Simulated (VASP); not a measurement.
Write the native input for VASP 6.6.1 that does the following.

| Property | Result |
| --- | --- |
| Task | single point |
| Functional | PBE |
| Potentials or basis | VASP PAW PBE potentials, release 64 (Au, Cl, O) |
| Cutoff | 600 eV |
| k mesh | 8 × 8 × 8 |
| Occupations | fermi-dirac, width 0.15 eV |
| Spin | no spin polarisation |
| Dipole correction | no |
| Further INCAR settings | ALGO = Normal; EDIFF = 1e-06; NBANDS = 31 |

The structure of Au3ClO lies in POSCAR:

```
Au3ClO
1.0
    4.5549719014      0.0000000000      0.0000000000
    0.0000000000      4.5549719014      0.0000000000
    0.0000000000      0.0000000000      4.5549719014
Au Cl O
3 1 1
Direct
    0.0000000000      0.5000000000      0.5000000000
    0.5000000000      0.0000000000      0.5000000000
    0.5000000000      0.5000000000      0.0000000000
    0.0000000000      0.0000000000      0.0000000000
    0.5000000000      0.5000000000      0.5000000000
```

One way to write it, as run:

INCAR

```
SYSTEM = Au3ClO
ALGO     = Normal         ! electronic algorithm
EDIFF    = 1E-6           ! SCF threshold, eV
ENCUT    = 600            ! plane-wave cutoff, eV
GGA      = PE             ! functional
GGA_COMPAT= .FALSE.      
ISIF     = 2              ! what is computed and relaxed
ISMEAR   = -1             ! smearing method
LASPH    = .TRUE.         ! aspherical terms in the spheres
LCHARG   = .FALSE.        ! write CHGCAR
LREAL    = .FALSE.        ! projectors in reciprocal space
LWAVE    = .FALSE.        ! write WAVECAR
NBANDS   = 31             ! bands
NELM     = 120            ! most SCF steps
PREC     = Accurate       ! precision mode
SIGMA    = 0.15           ! smearing width, eV
```

KPOINTS

```
k-points
0
G
  8 8 8
  0 0 0
```

Potentials or basis: VASP PAW PBE potentials, release 64 (Au, Cl, O).

Command:

```bash
$ cat potpaw_PBE.64/Au/POTCAR potpaw_PBE.64/Cl/POTCAR potpaw_PBE.64/O/POTCAR > POTCAR
$ mpirun -np 1 vasp_std > vasp.out
```

Results of the run:

* Pressure: -0.1 GPa
* Band gap on the k mesh: zero (bands 23 and 24 overlap by 1.33 eV)

Caveat: spin-orbit coupling is left out, which moves the levels of the heavy elements.

Run time: 94 s on 1 thread of Intel Xeon 8481C (shared host), peak memory 0.28 GiB.
